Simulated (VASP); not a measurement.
## NaTiO3: single point with LDA

NaTiO3:

```
Na Ti O
1.0
     3.79537    0.00000    0.00000
     0.00000    3.79537    0.00000
     0.00000    0.00000    3.79537
Na Ti O
1 1 3
Cartesian
  0.0000 0.0000 0.0000
  1.8977 1.8977 1.8977
  1.8977 1.8977 0.0000
  1.8977 0.0000 1.8977
  0.0000 1.8977 1.8977
```

```json
{
 "Program": "VASP 6.6.1",
 "Task": "single point",
 "Functional": "LDA",
 "Potentials or basis": "VASP PAW LDA potentials, release 64 (Na_pv, Ti_sv, O)",
 "Cutoff": "600 eV",
 "k mesh": "6 × 6 × 6",
 "Occupations": "fermi-dirac, width 0.15 eV",
 "Spin": "no spin polarisation",
 "Dipole correction": "no",
 "Further INCAR settings": "ALGO = Normal; EDIFF = 1e-06; NBANDS = 26"
}
```

* Pressure: 2.7 GPa
* Band gap on the k mesh: zero (an odd number of electrons rules out a gap without spin polarisation)

Levels at points of the mesh, in eV from the Fermi level:
| k point | band 16 | band 17 | band 18 | band 19 | band 20 | band 21 | band 22 | band 23 |
| --- | --- | --- | --- | --- | --- | --- | --- | --- |
| (0.00, 0.00, 0.00) | -0.78 | -0.15 | -0.15 | -0.15 | 2.61 | 2.61 | 2.61 | 5.35 |
| (0.50, 0.00, 0.00) | -2.22 | -1.23 | -0.32 | -0.32 | 2.67 | 4.58 | 4.58 | 5.36 |
| (0.50, 0.50, 0.00) | -1.68 | -1.68 | -1.34 | 0.37 | 4.60 | 4.60 | 5.28 | 6.49 |
| (0.50, 0.50, 0.50) | -4.23 | 0.39 | 0.39 | 0.39 | 5.31 | 5.31 | 5.31 | 8.32 |

Run time: 40 s on 1 thread of Intel(R) Xeon(R) Processor (Emerald Rapids) (shared host), peak memory 0.16 GiB.

Caveat: an odd number of electrons without spin polarisation forces a metal; a magnetic or distorted state may lie lower; semilocal functionals often make such compounds metallic where correlation or magnetic order opens a gap, which also shifts bond lengths.
